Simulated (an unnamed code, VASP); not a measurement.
One calculation of ScAl3, two programs

```xyz
4
Lattice="4.1464 0.0000 0.0000 0.0000 4.0643 0.0000 0.0000 0.0000 4.1053" Properties=species:S:1:pos:R:3 pbc="T T T"
Sc    0.0000    0.0000    0.0000
Al    2.0732    0.0000    2.0527
Al    0.0000    2.0321    2.0527
Al    2.0732    2.0321    0.0000
```

Change from the starting cell: strain +0.0100 x Voigt [1, -1, 0, 0, 0, 0], atoms carried along.

Alike in both runs: task single point; functional PBE; k mesh 12 × 12 × 12; occupations gaussian, width 0.15 eV; no spin polarisation.

|  | VASP | unnamed code |
| --- | --- | --- |
| version | VASP 6.6.1 | unnamed code |
| potentials or method | VASP PAW PBE potentials, release 64 (Sc_sv, Al) | scalar-relativistic, plane waves, PAW |
| plane-wave cutoff (eV) | 520 | 420 |
| valence electrons in the cell | 20 | 20 |

```csv
,VASP,unnamed code,unnamed code less VASP
gap on the k mesh at the Fermi level (eV),none,none,-
pressure (GPa),0.1,0.1,+0.01
"traceless stress, the component that is largest in VASP (GPa)",-1.42,-1.41,+0.002
```

A gap of «none» marks a metal or a gap that the smearing closes.

Time and hardware:

|  | VASP | unnamed code |
| --- | --- | --- |
| wall time | not given | 16 s |
| run on | 1 core | 1 thread |
| processor | Intel Xeon Platinum 8259CL (Skylake/Cascade Lake) | Arm Neoverse V2 |
| launch command | `mpirun -np 1 vasp_std > vasp.out` | `dft run input.yaml --threads 1 --pin off --max-ram 2560MiB --backend cpu --events-out ev --progress --plain --runs-dir out` |

Each run was timed once on a host shared with other jobs, which can slow it. A time includes anything else that the run computed. The unnamed code was a development build.
